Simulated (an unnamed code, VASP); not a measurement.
**Two plane-wave programs on Te**

Contents of INCAR:

```
SYSTEM = Te
ALGO     = Normal         ! electronic algorithm
EDIFF    = 1E-7           ! SCF threshold, eV
EDIFFG   = -0.04          ! ionic threshold
ENCUT    = 600            ! plane-wave cutoff, eV
GGA      = PE             ! functional
IBRION   = 2              ! ionic algorithm
ISIF     = 3              ! what is computed and relaxed
ISMEAR   = 0              ! smearing method
LASPH    = .TRUE.         ! aspherical terms in the spheres
LCHARG   = .FALSE.        ! write CHGCAR
LREAL    = .FALSE.        ! projectors in reciprocal space
LWAVE    = .FALSE.        ! write WAVECAR
NELM     = 80             ! most SCF steps
NSW      = 90             ! ionic steps
PREC     = Accurate       ! precision mode
SIGMA    = 0.1            ! smearing width, eV
```

File KPOINTS:

```
k-points
0
G
  6 6 2
  0 0 0
```

File POSCAR:

```
Te
1.0
    3.9360508035      0.0000000000      0.0000000000
   -1.9680254018      3.4087199864      0.0000000000
    0.0000000000      0.0000000000     10.7201383673
Te
4
Direct
    0.0000000000      0.0000000000      0.2500000000
    0.0000000000      0.0000000000      0.7500000000
    0.3333333333      0.6666666667      0.7500000000
    0.6666666667      0.3333333333      0.2500000000
```

Input for the unnamed code:

```yaml
crystal:
  lattice:
    - [3.9360508035, 0.0, 0.0]
    - [-1.9680254018, 3.4087199864, 0.0]
    - [0.0, 0.0, 10.7201383673]
  atoms:
    - { symbol: Te, position: [0.0, 0.0, 0.25] }
    - { symbol: Te, position: [0.0, 0.0, 0.75] }
    - { symbol: Te, position: [0.3333333333, 0.6666666667, 0.75] }
    - { symbol: Te, position: [0.6666666667, 0.3333333333, 0.25] }
basis:
  ecutwfc: 420
kpoints:
  mp_grid: { grid: [6, 6, 2] }
hamiltonian:
  xc: pbe
scf:
  occupations: { method: gaussian, width: 0.1 }
  lower_state_search: "off"
output:
  forces: true
  stress: true
  eigenvalues: true
relax:
  adjacent_minimum: "off"
  f_tol: 0.04
  max_steps: 70
  cell: { stress_tol: 0.4 }
```

Alike in both runs: task relaxation of cell and atoms; functional PBE; k mesh 6 × 6 × 2; occupations gaussian, width 0.1 eV; no spin polarisation.

|  | VASP | unnamed code |
| --- | --- | --- |
| version | VASP 6.6.1 | unnamed code |
| potentials or method | VASP PAW PBE potentials, release 64 (Te), cutoff 600 eV | scalar-relativistic, plane waves, PAW |
| valence electrons in the cell | 24 | 64 |

VASP gave:

| Item | Value |
| --- | --- |
| gap on the k mesh at the Fermi level, each at its own relaxed structure (eV) | none |
| relaxed volume (Å³/atom) | 60.22 |
| relaxed cell length with the largest relative difference (Å) | 10.715 |

Estimate the unnamed code's values.

gap on the k mesh at the Fermi level, each at its own relaxed structure (eV): none; relaxed volume (Å³/atom): 37.20; relaxed cell length with the largest relative difference (Å): 6.398.

A gap of «none» marks a metal or a gap that the smearing closes. One of these differences is far larger than is usual between the two programs; its cause wasn't traced. VASP's potentials hold 24 valence electrons a cell and the unnamed code's 64, so a difference there can come from the potentials and not from the codes.

Spin-orbit coupling is off throughout. Noted on VASP's run: the volume moved by over 15 %.
